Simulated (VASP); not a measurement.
# Hg (Pm-3m) in VASP: a series of runs, part 2 of 2

VASP 6.6.1. Earlier steps stand in the parts before.

**5. Electric field gradients, PBE**

This run uses another cell than the first one, of 29.61 Å³/atom.

INCAR reads:

```
SYSTEM = Hg
ALGO     = Normal         ! electronic algorithm
EDIFF    = 1E-8           ! SCF threshold, eV
ENCUT    = 520            ! plane-wave cutoff, eV
GGA      = PE             ! functional
ISIF     = 2              ! what is computed and relaxed
ISMEAR   = -1             ! smearing method
LASPH    = .TRUE.         ! aspherical terms in the spheres
LCHARG   = .FALSE.        ! write CHGCAR
LEFG     = .TRUE.       
LREAL    = .FALSE.        ! projectors in reciprocal space
LWAVE    = .FALSE.        ! write WAVECAR
NBANDS   = 12             ! bands
NELM     = 100            ! most SCF steps
PREC     = Accurate       ! precision mode
SIGMA    = 0.05           ! smearing width, eV
```

KPOINTS reads:

```
k-points
0
G
  12 12 12
  0 0 0
```

POSCAR reads:

```
Hg
1.0
    3.0936050160      0.0000000000      0.0000000000
    0.0000000000      3.0936050160      0.0000000000
    0.0000000000      0.0000000000      3.0936050160
Hg
1
Direct
    0.0000000000      0.0000000000      0.0000000000
```

Potentials or basis: VASP PAW PBE potentials, release 64 (Hg).

Started as:

```console
$ cat potpaw_PBE.64/Hg/POTCAR > POTCAR
$ mpirun -np 1 vasp_std > vasp.out
```

OUTCAR:

```text
SYSTEM = Hg
   EDIFF = 1E-8
   ENCUT = 520
   GGA = PE
   ISIF = 2
   ISMEAR = -1
   LASPH = .TRUE.
   LREAL = .FALSE.
   NELM = 100
   PREC = Accurate

 ion  position               nearest neighbor table
   1  0.000  0.000  0.000-

  LATTYP: Found a simple cubic cell.
 ALAT       =     3.0936050160

  Lattice vectors:

 A1 = (   3.0936050160,   0.0000000000,   0.0000000000)
 A2 = (   0.0000000000,   3.0936050160,   0.0000000000)
 A3 = (   0.0000000000,   0.0000000000,   3.0936050160)

Analysis of symmetry for initial positions (statically):
=====================================================================
 Subroutine PRICEL returns:
 Original cell was already a primitive cell.

 Routine SETGRP: Setting up the symmetry group for a
 simple cubic supercell.

 Subroutine GETGRP returns: Found 48 space group operations
 (whereof 48 operations were pure point group operations)
 out of a pool of 48 trial point group operations.

The static configuration has the point symmetry O_h .

Analysis of symmetry for dynamics (positions and initial velocities):
=====================================================================
 Subroutine PRICEL returns:
 Original cell was already a primitive cell.

 Routine SETGRP: Setting up the symmetry group for a
 simple cubic supercell.

 Subroutine GETGRP returns: Found 48 space group operations
 (whereof 48 operations were pure point group operations)
 out of a pool of 48 trial point group operations.

The dynamic configuration has the point symmetry O_h .

 Subroutine INISYM returns: Found 48 space group operations
[... 159 lines left out ...]
      8      10.8616      0.00000
      9      10.8616      0.00000
     10      14.0047      0.00000
     11      15.8168      0.00000
     12      15.8168      0.00000
[... 331 lines left out ...]
 k-point    24 :       0.4167    0.3333    0.0000
  band No.  band energies     occupation
      1      -5.9695      2.00000
      2      -5.8213      2.00000
      3      -5.0122      2.00000
      4      -4.9075      2.00000
      5      -4.6075      2.00000
      6      -1.1455      2.00000
      7       2.9883      0.00000
      8       5.8321      0.00000
      9      10.4467      0.00000
     10      16.5121      0.00000
     11      17.1098      0.00000
     12      18.9911      0.00000

 [... further k-points ...]

------------------------ aborting loop because EDIFF is reached ----------------------------------------

  FORCE on cell =-STRESS in cart. coord.  units (eV):
  Direction    XX          YY          ZZ          XY          YZ          ZX
  --------------------------------------------------------------------------------------
  -------------------------------------------------------------------------------------
  Total        0.0263156      0.0263156      0.0263156     -0.0000000     -0.0000000      0.0000000
  in kB        1.4240609      1.4240609      1.4240609     -0.0000000     -0.0000000      0.0000000
  external PRESSURE =       1.4240609 kB  Pullay stress =       0.0000000 kB

 VOLUME and BASIS-vectors are now :
 -----------------------------------------------------------------------------
  energy-cutoff  :      520.00
  volume of cell :       29.61
      direct lattice vectors                 reciprocal lattice vectors
     3.093605016  0.000000000  0.000000000     0.323247472  0.000000000  0.000000000
     0.000000000  3.093605016  0.000000000     0.000000000  0.323247472  0.000000000
     0.000000000  0.000000000  3.093605016     0.000000000  0.000000000  0.323247472

 POSITION                                       TOTAL-FORCE (eV/Angst)
 -----------------------------------------------------------------------------------
      0.00000      0.00000      0.00000         0.000000      0.000000      0.000000
 -----------------------------------------------------------------------------------
    total drift:                                0.000000      0.000000      0.000000

  FREE ENERGIE OF THE ION-ELECTRON SYSTEM (eV)
  ---------------------------------------------------
  free  energy   TOTEN  =        -0.1620152584 eV

  energy  without entropy=       -0.1581020048  energy(sigma->0) =       -0.16005863

 Electric field gradients (V/A^2)
---------------------------------------------------------------------
 ion       V_xx      V_yy      V_zz      V_xy      V_xz      V_yz
---------------------------------------------------------------------
   1      -0.000    -0.000     0.000     0.000     0.000     0.000
---------------------------------------------------------------------

 Electric field gradients after diagonalization (V/A^2)
 (convention: |V_zz| > |V_xx| > |V_yy|)
----------------------------------------------------------------------
 ion       V_xx      V_yy      V_zz     asymmetry (V_yy - V_xx)/ V_zz
----------------------------------------------------------------------
   1      -0.000    -0.000     0.000       0.042
----------------------------------------------------------------------

           NMR quadrupolar parameters

 Cq : quadrupolar parameter    Cq=e*Q*V_zz/h
 eta: asymmetry parameters     (V_yy - V_xx)/ V_zz
 Q  : nuclear electric quadrupole moment in mb (millibarn)
----------------------------------------------------------------------
 ion       Cq(MHz)       eta       Q (mb)
----------------------------------------------------------------------
   1       0.000       0.042       1.000
----------------------------------------------------------------------
```

stdout:

```text
POSCAR found type information on POSCAR Hg
 POSCAR found :  1 types and       1 ions
 scaLAPACK will be used
 LDA part: xc-table for (Slater+PW92), standard interpolation
 POSCAR, INCAR and KPOINTS ok, starting setup
 FFT: planning ... GRIDC
 FFT: planning ... GRID_SOFT
 FFT: planning ... GRID
 WAVECAR not read
 entering main loop
ion   1
```

It took 6.1 s on 1 thread of Intel Xeon 6975P-C (Granite Rapids), shared host; peak memory 0.15 GiB.

Results:

```yaml
Free_energy: -0.1620 eV
Pressure: 0.1 GPa
Band_gap_on_the_k_mesh: zero (bands 6 and 7 overlap by 5.07 eV)
Largest_electric_field_gradient_by_atom: zero within the noise of the run
```

Caveat: spin-orbit coupling is left out, which moves the levels of the heavy elements.

**6. Electric field gradients, PBEsol**

This run uses another cell than the first one, of 29.61 Å³/atom.

INCAR reads:

```
SYSTEM = Hg
PREC = Accurate
ENCUT = 520
EDIFF = 1E-8
ISMEAR = -1
SIGMA = 0.05
LREAL = .FALSE.
LASPH = .TRUE.
NELM = 80
ALGO = Normal
ISIF = 2
LWAVE = .FALSE.
LCHARG = .FALSE.
GGA = PS
LEFG = .TRUE.
NBANDS = 12
```

KPOINTS reads:

```
regular mesh
0
G
  12 12 12
  0 0 0
```

POSCAR is that of step 5.

Potentials or basis: VASP PAW PBE potentials, release 64 (Hg).

Started as:

```console
$ cat potpaw_PBE.64/Hg/POTCAR > POTCAR
$ mpirun -np 1 vasp_std > vasp.out
```

OUTCAR:

```text
SYSTEM = Hg
   PREC = Accurate
   ENCUT = 520
   EDIFF = 1E-8
   ISMEAR = -1
   LREAL = .FALSE.
   LASPH = .TRUE.
   NELM = 80
   ISIF = 2
   GGA = PS

 ion  position               nearest neighbor table
   1  0.000  0.000  0.000-

  LATTYP: Found a simple cubic cell.
 ALAT       =     3.0936050160

  Lattice vectors:

 A1 = (   3.0936050160,   0.0000000000,   0.0000000000)
 A2 = (   0.0000000000,   3.0936050160,   0.0000000000)
 A3 = (   0.0000000000,   0.0000000000,   3.0936050160)

Analysis of symmetry for initial positions (statically):
=====================================================================
 Subroutine PRICEL returns:
 Original cell was already a primitive cell.

 Routine SETGRP: Setting up the symmetry group for a
 simple cubic supercell.

 Subroutine GETGRP returns: Found 48 space group operations
 (whereof 48 operations were pure point group operations)
 out of a pool of 48 trial point group operations.

[... 538 lines left out ...]

 VOLUME and BASIS-vectors are now :
 -----------------------------------------------------------------------------
  energy-cutoff  :      520.00
  volume of cell :       29.61
      direct lattice vectors                 reciprocal lattice vectors
     3.093605016  0.000000000  0.000000000     0.323247472  0.000000000  0.000000000
     0.000000000  3.093605016  0.000000000     0.000000000  0.323247472  0.000000000
     0.000000000  0.000000000  3.093605016     0.000000000  0.000000000  0.323247472

 POSITION                                       TOTAL-FORCE (eV/Angst)
 -----------------------------------------------------------------------------------
      0.00000      0.00000      0.00000         0.000000      0.000000      0.000000
 -----------------------------------------------------------------------------------
    total drift:                                0.000000     -0.000000      0.000000

  FREE ENERGIE OF THE ION-ELECTRON SYSTEM (eV)
  ---------------------------------------------------
  free  energy   TOTEN  =        -0.5064316596 eV

  energy  without entropy=       -0.5028073832  energy(sigma->0) =       -0.50461952

 Electric field gradients (V/A^2)
---------------------------------------------------------------------
 ion       V_xx      V_yy      V_zz      V_xy      V_xz      V_yz
---------------------------------------------------------------------
   1      -0.000    -0.000     0.000    -0.000     0.000    -0.000
---------------------------------------------------------------------

 Electric field gradients after diagonalization (V/A^2)
 (convention: |V_zz| > |V_xx| > |V_yy|)
----------------------------------------------------------------------
 ion       V_xx      V_yy      V_zz     asymmetry (V_yy - V_xx)/ V_zz
----------------------------------------------------------------------
   1      -0.000    -0.000     0.000       0.330
----------------------------------------------------------------------

           NMR quadrupolar parameters

 Cq : quadrupolar parameter    Cq=e*Q*V_zz/h
 eta: asymmetry parameters     (V_yy - V_xx)/ V_zz
 Q  : nuclear electric quadrupole moment in mb (millibarn)
----------------------------------------------------------------------
 ion       Cq(MHz)       eta       Q (mb)
----------------------------------------------------------------------
   1       0.000       0.330       1.000
----------------------------------------------------------------------
```

stdout:

```text
POSCAR found type information on POSCAR Hg
 POSCAR found :  1 types and       1 ions
 scaLAPACK will be used
 -----------------------------------------------------------------------------
|                                                                             |
|                                                                             |
|     You enforced a specific xc type in the INCAR file but a different       |
|     I HOPE YOU KNOW WHAT YOU ARE DOING!                                     |
|                                                                             |
 -----------------------------------------------------------------------------

 LDA part: xc-table for (Slater+PW92), standard interpolation
 POSCAR, INCAR and KPOINTS ok, starting setup
 FFT: planning ... GRIDC
 FFT: planning ... GRID_SOFT
 FFT: planning ... GRID
 WAVECAR not read
 entering main loop
ion   1
```

It took 5.6 s on 1 thread of Intel Xeon 6975P-C (Granite Rapids), shared host; peak memory 0.15 GiB.

What came out:

```
Free energy                             : -0.5064 eV
Pressure                                : -3.2 GPa
Band gap on the k mesh                  : zero (bands 6 and 7 overlap by 5.13 eV)
Largest electric field gradient by atom : zero within the noise of the run
```

Levels at points of the mesh, in eV from the Fermi level:
| k point | band 4 | band 5 | band 6 | band 7 | band 8 | band 9 |
| --- | --- | --- | --- | --- | --- | --- |
| (0.00, 0.00, 0.00) | -5.83 | -5.83 | -5.83 | 9.52 | 9.52 | 9.52 |
| (0.50, 0.00, 0.00) | -6.37 | -5.78 | -2.91 | -1.41 | 12.97 | 12.97 |
| (0.50, 0.50, 0.00) | -6.29 | -5.32 | 0.21 | 1.54 | 1.54 | 6.97 |
| (0.50, 0.50, 0.50) | -5.29 | -5.29 | 3.73 | 4.51 | 4.51 | 4.51 |

Caveat: the cell stands under tension; the PAW data sets were made with another functional, which shifts forces and pressure a little; spin-orbit coupling is left out, which moves the levels of the heavy elements.

**7. The runs side by side**

```tsv
level	cell	gap on the mesh (eV)	pressure (GPa)
PBE	a = 3.031 Å, 1 atom	none	1.6
PBE	a = 3.062 Å, 1 atom	none	0.7
PBE	a = 3.094 Å, 1 atom	none	0.1
PBEsol	a = 3.094 Å, 1 atom	none	-3.2
```

Alike in all rows: task electric field gradients; potentials or basis VASP PAW PBE potentials, release 64 (Hg); no spin polarisation; k mesh 12 × 12 × 12; cutoff (eV) 520; smearing fermi-dirac 0.05 eV.

Caveats: spin-orbit coupling is left out, which moves the levels of the heavy elements; the cell stands under tension (at least some runs); the PAW data sets were made with another functional, which shifts forces and pressure a little (at least some runs).

Total energies depend on the potentials used, so only differences within one code and one set of settings carry meaning.
